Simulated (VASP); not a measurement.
# TaAs in VASP: relaxation of the atoms with PBEsol

Aim: the relaxation of the atoms of TaAs with PBEsol.

Program: VASP 6.6.1. These are calculated values, not measurements. Logs are shortened: lines on timing, memory, paths and dates and some standing lists are left out, and cuts for length are marked.

## (1) The cell of the first run

The cell holds a slab with vacuum, 8 atoms: a = 3.429 Å, b = 3.429 Å, c = 25.633 Å, α = 90.00°, β = 90.00°, γ = 90.00°.

## (2) Relaxation of the atoms, PBEsol

The input, INCAR:

```
PREC = Accurate
ENCUT = 520
EDIFF = 1E-6
ISMEAR = 0
SIGMA = 0.1
LREAL = F
LASPH = T
NELM = 100
ALGO = Normal
ISIF = 2
LWAVE = F
LCHARG = F
LDIPOL = T
IDIPOL = 3
DIPOL = 0.5 0.5 0.500
GGA = PS
IBRION = 2
NSW = 80
EDIFFG = -0.02
KPAR = 4
```

The input, KPOINTS:

```
Automatic mesh
0
Gamma
  10 10 1
```

The input, POSCAR:

```
TaAs
1.0
    3.4287004765      0.0000000000      0.0000000000
    0.0000000000      3.4287004765      0.0000000000
    0.0000000000      0.0000000000     25.6328324810
As Ta
4 4
Direct
    0.0000000000      0.0000000000      0.2925934933
    0.5000000000      0.0000000000      0.4055566670
    0.5000000000      0.5000000000      0.5185198406
    0.0000000000      0.5000000000      0.6314830143
    0.0000000000      0.5000000000      0.3685169857
    0.0000000000      0.0000000000      0.4814801594
    0.5000000000      0.0000000000      0.5944433330
    0.5000000000      0.5000000000      0.7074065067
```

Potentials or basis: VASP PAW PBE potentials, release 64 (As, Ta_pv).

On the command line:

```sh
cat potpaw_PBE.64/As/POTCAR potpaw_PBE.64/Ta_pv/POTCAR > POTCAR
mpirun -np 4 vasp_std > vasp.out
```

OUTCAR:

```text
PREC = Accurate
   ENCUT = 520
   EDIFF = 1E-6
   ISMEAR = 0
   LREAL = F
   LASPH = T
   NELM = 100
   ISIF = 2
   GGA = PS
   IBRION = 2
   NSW = 80
   EDIFFG = -0.02

 ion  position               nearest neighbor table
   1  0.000  0.000  0.293-   5 2.59   5 2.59
   2  0.500  0.000  0.406-   6 2.59   6 2.59   5 2.60   5 2.60   5 2.60   5 2.60
   3  0.500  0.500  0.519-   7 2.59   7 2.59   6 2.60   6 2.60   6 2.60   6 2.60
   4  0.000  0.500  0.631-   8 2.59   8 2.59   7 2.60   7 2.60   7 2.60   7 2.60
   5  0.000  0.500  0.369-   1 2.59   1 2.59   2 2.60   2 2.60   2 2.60   2 2.60   6 3.37   6 3.37

   6  0.000  0.000  0.481-   2 2.59   2 2.59   3 2.60   3 2.60   3 2.60   3 2.60   7 3.37   7 3.37
                             5 3.37   5 3.37
   7  0.500  0.000  0.594-   3 2.59   3 2.59   4 2.60   4 2.60   4 2.60   4 2.60   6 3.37   6 3.37
                             8 3.37   8 3.37
   8  0.500  0.500  0.707-   4 2.59   4 2.59   7 3.37   7 3.37

  LATTYP: Found a simple tetragonal cell.
 ALAT       =     3.4287004765
 C/A-ratio  =     7.4759614194

  Lattice vectors:

 A1 = (   3.4287004765,   0.0000000000,   0.0000000000)
 A2 = (   0.0000000000,   3.4287004765,   0.0000000000)
 A3 = (   0.0000000000,   0.0000000000,  25.6328324810)

Analysis of symmetry for initial positions (statically):
=====================================================================
 Subroutine PRICEL returns:
 Original cell was already a primitive cell.

 Routine SETGRP: Setting up the symmetry group for a
 simple tetragonal supercell.

 Subroutine GETGRP returns: Found  4 space group operations
 (whereof  4 operations were pure point group operations)
 out of a pool of 16 trial point group operations.

The static configuration has the point symmetry C_2v.

Analysis of symmetry for dynamics (positions and initial velocities):
=====================================================================
 Subroutine PRICEL returns:
 Original cell was already a primitive cell.

 Routine SETGRP: Setting up the symmetry group for a
 simple tetragonal supercell.

 Subroutine GETGRP returns: Found  4 space group operations
 (whereof  4 operations were pure point group operations)
 out of a pool of 16 trial point group operations.

The dynamic configuration has the point symmetry C_2v.

 Subroutine INISYM returns: Found  4 space group operations
 (whereof  4 operations are pure point group operations),
 and found     1 'primitive' translations

----------------------------------------------------------------------------------------

                                     Primitive cell

  volume of cell :     301.3392

  direct lattice vectors                    reciprocal lattice vectors
     3.428700476  0.000000000  0.000000000     0.291655689  0.000000000  0.000000000
     0.000000000  3.428700476  0.000000000     0.000000000  0.291655689  0.000000000
     0.000000000  0.000000000 25.632832481     0.000000000  0.000000000  0.039012466

  length of vectors
     3.428700476  3.428700476 25.632832481     0.291655689  0.291655689  0.039012466

  position of ions in fractional coordinates (direct lattice)
     0.000000000  0.000000000  0.292593493
     0.500000000  0.000000000  0.405556667
     0.500000000  0.500000000  0.518519841
     0.000000000  0.500000000  0.631483014
     0.000000000  0.500000000  0.368516986
     0.000000000  0.000000000  0.481480159
     0.500000000  0.000000000  0.594443333
     0.500000000  0.500000000  0.707406507

  ion indices of the primitive-cell ions
   primitive index   ion index
                 1           1
                 2           2
                 3           3
                 4           4
                 5           5
                 6           6
                 7           7
                 8           8

----------------------------------------------------------------------------------------

 KPOINTS: Automatic mesh

Automatic generation of k-mesh.
 Grid dimensions read from file:
 generate k-points for:   10   10    1

 Generating k-lattice:

  Cartesian coordinates                     Fractional coordinates (reciprocal lattice)
     0.029165569  0.000000000  0.000000000     0.100000000  0.000000000  0.000000000
     0.000000000  0.029165569  0.000000000     0.000000000  0.100000000  0.000000000
     0.000000000  0.000000000  0.039012466     0.000000000  0.000000000  1.000000000

  Length of vectors
     0.029165569  0.029165569  0.039012466

  Shift w.r.t. Gamma in fractional coordinates (k-lattice)
     0.000000000  0.000000000  0.000000000

 Subroutine IBZKPT returns following result:
 ===========================================

 Found     36 irreducible k-points:

 Following reciprocal coordinates:
            Coordinates               Weight
  0.000000  0.000000  0.000000      1.000000
  0.100000  0.000000  0.000000      2.000000
  0.000000  0.100000  0.000000      2.000000
  0.200000  0.000000  0.000000      2.000000
  0.000000  0.200000  0.000000      2.000000
  0.300000  0.000000  0.000000      2.000000
[... 16 lines left out ...]
 -0.200000  0.300000  0.000000      4.000000
  0.400000  0.200000  0.000000      4.000000
 [... further k-points ...]
   k-points           NKPTS =     36   k-points in BZ     NKDIM =     36   number of bands    NBANDS=     38
   number of dos      NEDOS =    301   number of ions     NIONS =      8
   total plane-waves  NPLWV = 150528
   dimension x,y,z NGX =    28 NGY =   28 NGZ =  192
   dimension x,y,z NGXF=    56 NGYF=   56 NGZF=  384
   ions per type =               4   4
   NGX,Y,Z   is equivalent  to a cutoff of  13.58, 13.58, 12.45 a.u.
   NGXF,Y,Z  is equivalent  to a cutoff of  27.15, 27.15, 24.90 a.u.
 SYSTEM =  unknown system
   PREC   = accura    normal or accurate (medium, high low for compatibility)
   ISTART =      0    job   : 0-new  1-cont  2-samecut
   ICHARG =      2    charge: 1-file 2-atom 10-const
   ISPIN  =      1    spin polarized calculation?
   LNONCOLLINEAR =      F non collinear calculations
   LSORBIT =      F    spin-orbit coupling
   LASPH  =      T    aspherical Exc in radial PAW
   ENCUT  =  520.0 eV  38.22 Ry    6.18 a.u.   6.38  6.38 47.66*2*pi/ulx,y,z
   NELM   =    100;   NELMIN=  2; NELMDL= -5     # of ELM steps
   EDIFF  = 0.1E-05   stopping-criterion for ELM
   LREAL  =      F    real-space projection
   EDIFFG = -.2E-01   stopping-criterion for IOM
   NSW    =     80    number of steps for IOM
   IBRION =      2    ionic relax: 0-MD 1-quasi-New 2-CG
   NFREE  =      1    steps in history (QN), initial steepest desc. (CG)
   ISIF   =      2    stress and relaxation
   ISYM   =      2    0-nonsym 1-usesym 2-fastsym
   POTIM  = 0.5000    time-step for ionic-motion
   TEBEG  =    0.0;   TEEND  =   0.0 temperature during run
   PSTRESS=    0.0 pullay stress
   NELECT =      64.0000    total number of electrons
   NUPDOWN=      -1.0000    fix difference up-down
   EMIN   =  10.00;   EMAX   =-10.00  energy-range for DOS
   EFERMI =   0.00;   METHOD = LEGACY
   ISMEAR =     0;   SIGMA  =   0.10  broadening in eV -4-tet -1-fermi 0-gaus
   EFERMI_NEDOS =   21; number of points for ismear=-14 and -15
   IALGO  =     38    algorithm
   IMIX   =      4    mixing-type and parameters
     AMIX     =   0.40;   BMIX     =  1.00
     AMIX_MAG =   1.60;   BMIX_MAG =  1.00
  volume/ion in A,a.u.               =      37.67       254.19
  Fermi-wavevector in a.u.,A,eV,Ry     =   0.976749  1.845788 12.980480  0.954038
  Thomas-Fermi vector in A             =   2.107392
   LORBIT       =      0    0 simple, 1 ext, 2 COOP (PROOUT), +10 PAW based schemes
   GGA     = PS    functional components
   LHFCALC =     F    Hartree Fock is set to
   AEXX    =    0.0000 exact exchange contribution
   IVDW    =     0    specifies the selected vdW correction
   LEPSILON=     F    determine dielectric tensor
   LRPA    =     F    only Hartree local field effects (RPA)
 conjugate gradient relaxation of ions
 non-spin polarized calculation
 Gauss-broadening in eV      SIGMA  =   0.10
  energy-cutoff  :      520.00
  volume of cell :      301.34
 maximum number of plane-waves:      8159
 NGX is ok and might be reduce to    28

 dipolmoment           0.000000      0.000000      0.008692 electrons x Angstroem

--------------------------------------- Ionic step        1  -------------------------------------------

 number of electron      64.0000008 magnetization

 Free energy of the ion-electron system (eV)
  ---------------------------------------------------
  ext. energy  EPLUGINS =         0.00000000
  ---------------------------------------------------
  free energy    TOTEN  =       -69.64104878 eV

  energy without entropy =      -69.60229589  energy(sigma->0) =      -69.62167234

------------------------ aborting loop because EDIFF is reached ----------------------------------------

  FORCE on cell =-STRESS in cart. coord.  units (eV):
  Direction    XX          YY          ZZ          XY          YZ          ZX
  --------------------------------------------------------------------------------------
  -------------------------------------------------------------------------------------
  Total       -4.9757975     -5.8695501     -1.8172355      0.0000000      0.0000000      0.0000000
  in kB      -26.4555983    -31.2075518     -9.6619792      0.0000000      0.0000000      0.0000000
  external PRESSURE =     -22.4417098 kB  Pullay stress =       0.0000000 kB
[... 279 lines left out ...]
  energy  without entropy=      -69.6814078828  energy(sigma->0) =      -69.70104835

--------------------------------------- Ionic step        8  -------------------------------------------

 number of electron      64.0000007 magnetization

 dipolmoment           0.000000      0.000000     -0.082776 electrons x Angstroem

 Free energy of the ion-electron system (eV)
  ---------------------------------------------------
  ext. energy  EPLUGINS =         0.00000000
  ---------------------------------------------------
  free energy    TOTEN  =       -69.72079906 eV

  energy without entropy =      -69.68146985  energy(sigma->0) =      -69.70113445

 E-fermi :   0.5915     XC(G=0):  -6.4228

 val. band max:        0.5874791541   @ k =   0.1000   0.0000   0.0000
 cond. band min:       0.6010767264   @ k =   0.4000   0.0000   0.0000
 fundamental gap:      0.0135975724
 Fermi energy:         0.5914723142

 k-point     1 :       0.0000    0.0000    0.0000
  band No.  band energies     occupation
      1     -34.7647      2.00000
      2     -34.4485      2.00000
      3     -34.3872      2.00000
      4     -34.2309      2.00000
      5     -34.1538      2.00000
      6     -34.1015      2.00000
[... 973 lines left out ...]
     37       2.0087      0.00000
     38       2.3838      0.00000

 [... further k-points ...]

------------------------ aborting loop because EDIFF is reached ----------------------------------------

 vacuum level on the upper side and lower side of the slab       (xc-potential included)        -0.775         0.490

  FORCE on cell =-STRESS in cart. coord.  units (eV):
  Direction    XX          YY          ZZ          XY          YZ          ZX
  --------------------------------------------------------------------------------------
  -------------------------------------------------------------------------------------
  Total       -3.9580466     -5.4568501     -0.0566681      0.0000000      0.0000000      0.0000000
  in kB      -21.0443634    -29.0132854     -0.3012960      0.0000000      0.0000000      0.0000000
  external PRESSURE =     -16.7863149 kB  Pullay stress =       0.0000000 kB

 VOLUME and BASIS-vectors are now :
 -----------------------------------------------------------------------------
  energy-cutoff  :      520.00
  volume of cell :      301.34
      direct lattice vectors                 reciprocal lattice vectors
     3.428700476  0.000000000  0.000000000     0.291655689  0.000000000  0.000000000
     0.000000000  3.428700476  0.000000000     0.000000000  0.291655689  0.000000000
     0.000000000  0.000000000 25.632832481     0.000000000  0.000000000  0.039012466
[... 14 lines left out ...]
  FREE ENERGIE OF THE ION-ELECTRON SYSTEM (eV)
  ---------------------------------------------------
  free  energy   TOTEN  =       -69.7207990587 eV

  energy  without entropy=      -69.6814698451  energy(sigma->0) =      -69.70113445

 reached required accuracy - stopping structural energy minimisation

 vacuum level on the upper side and lower side of the slab         4.527         5.826
```

Run time: 23 min. Hardware: 4 MPI ranks of Intel Xeon Platinum 8488C (Sapphire Rapids), shared host; peak memory 0.64 GiB.

Results:

| Item | Value |
| --- | --- |
| Free energy | -69.7208 eV |
| Energy gained by relaxing | 10.0 meV/atom |
| Ionic steps | 8 |
| Largest force after relaxing | 0.012 eV/Å |
| Band gap on the k mesh | zero (bands 32 and 33 overlap by 0.13 eV) |

Forces on the atoms (eV/Å):
```
As   0.000  0.000 -0.005
As   0.000  0.000  0.012
As   0.000  0.000 -0.007
As   0.000  0.000 -0.003
Ta   0.000  0.000  0.000
Ta   0.000  0.000  0.004
Ta   0.000  0.000  0.000
Ta   0.000  0.000 -0.002
```

The path:
| step | energy change (eV) | largest force (eV/Å) | pressure (GPa) |
| --- | --- | --- | --- |
| 1 | 0.0000 | 1.1732 | -2.24 |
| 2 | -0.0745 | 0.2179 | -1.83 |
| 3 | -0.0754 | 0.1553 | -1.77 |
| 4 | -0.0780 | 0.0791 | -1.72 |
| 5 | -0.0791 | 0.0772 | -1.66 |
| 6 | -0.0796 | 0.0318 | -1.67 |
| 7 | -0.0796 | 0.0288 | -1.67 |
| 8 | -0.0798 | 0.0117 | -1.68 |

Final structure:
```
As Ta
1.0
     3.42870    0.00000    0.00000
     0.00000    3.42870    0.00000
     0.00000    0.00000   25.63283
As Ta
4 4
Direct
  0.00000 0.00000 0.29259
  0.50000 0.00000 0.40614
  0.50000 0.50000 0.51919
  0.00000 0.50000 0.63349
  0.00000 0.50000 0.36731
  0.00000 0.00000 0.48212
  0.50000 0.00000 0.59463
  0.50000 0.50000 0.70454
```

Levels at points of the mesh, in eV from the Fermi level:
```
           k point  band 30  band 31  band 32  band 33  band 34  band 35
(0.00, 0.00, 0.00)    -1.22    -0.45    -0.13     0.33     0.78     1.10
(0.50, 0.00, 0.00)    -0.57    -0.10     0.03     0.11     0.46     0.79
(0.00, 0.50, 0.00)    -0.07    -0.04     0.10     0.15     0.75     0.77
(0.50, 0.50, 0.00)    -1.00    -0.66    -0.56     0.41     1.29     1.81
```

Caveat: the PAW data sets were made with another functional, which shifts forces and pressure a little; spin-orbit coupling is left out, which moves the levels of the heavy elements.
